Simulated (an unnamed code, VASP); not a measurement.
# One calculation of SiNi3, two programs

```
CELL_PARAMETERS angstrom
-3.62753 3.62762 3.35236
3.62749 -3.62762 3.35233
3.58183 3.58192 -3.35237
ATOMIC_POSITIONS crystal
Si 0.02681 0.48838 0.51458
Si 0.48963 0.02566 0.51467
Si 0.01685 0.01567 0.03194
Si 0.72974 0.72853 0.45766
Ni 0.49677 0.49552 0.99167
Ni 0.52944 0.77359 0.74280
Ni 0.96982 0.21397 0.74280
Ni 0.00607 0.75151 0.25244
Ni 0.50152 0.24698 0.25244
Ni 0.77483 0.52827 0.74281
Ni 0.21513 0.96858 0.74280
Ni 0.24825 0.50034 0.25243
Ni 0.75269 0.00479 0.25244
Ni 0.25658 0.25538 0.51135
Ni 0.26033 0.74149 0.00120
Ni 0.74272 0.25910 0.00122
```

Alike in both runs: functional PBE; k mesh 3 × 3 × 3; occupations gaussian, width 0.1 eV; no spin polarisation.

The unnamed code relaxed the structure, and its values are those at the end. VASP's run is a single point on that final structure, the one shown.

```csv
,VASP,unnamed code
version,VASP 6.6.1,unnamed code
potentials or method,"VASP PAW PBE potentials, release 64 (Si, Ni)","scalar-relativistic, plane waves, PAW"
plane-wave cutoff (eV),520,420
valence electrons in the cell,136,232
```

The unnamed code gave:

| Item | Value |
| --- | --- |
| gap on the k mesh at the Fermi level (eV) | none |
| pressure (GPa) | 0.0 |
| rms of the force components (eV/Å) | 0.002 |

Which values does VASP return?

gap on the k mesh at the Fermi level (eV): none; pressure (GPa): 0.0; rms of the force components (eV/Å): 0.005.

A gap of «none» marks a metal or a gap that the smearing closes. VASP's potentials hold 136 valence electrons a cell and the unnamed code's 232, so a difference there can come from the potentials and not from the codes.

The k mesh is coarse, so the values compare programs but aren't converged.

Run times:

- unnamed code: 111 s of wall time on 4 threads of an Arm Neoverse V1, started by `dft run input.yaml --threads 4 --pin off --max-ram 9216MiB --backend cpu --events-out ev --progress --plain --runs-dir out`.

Each time is that of a single run on a shared host, so it is rough. The unnamed code's time covers its whole relaxation, of 7 steps. The unnamed code was a development build. These times show the scale of the cost.
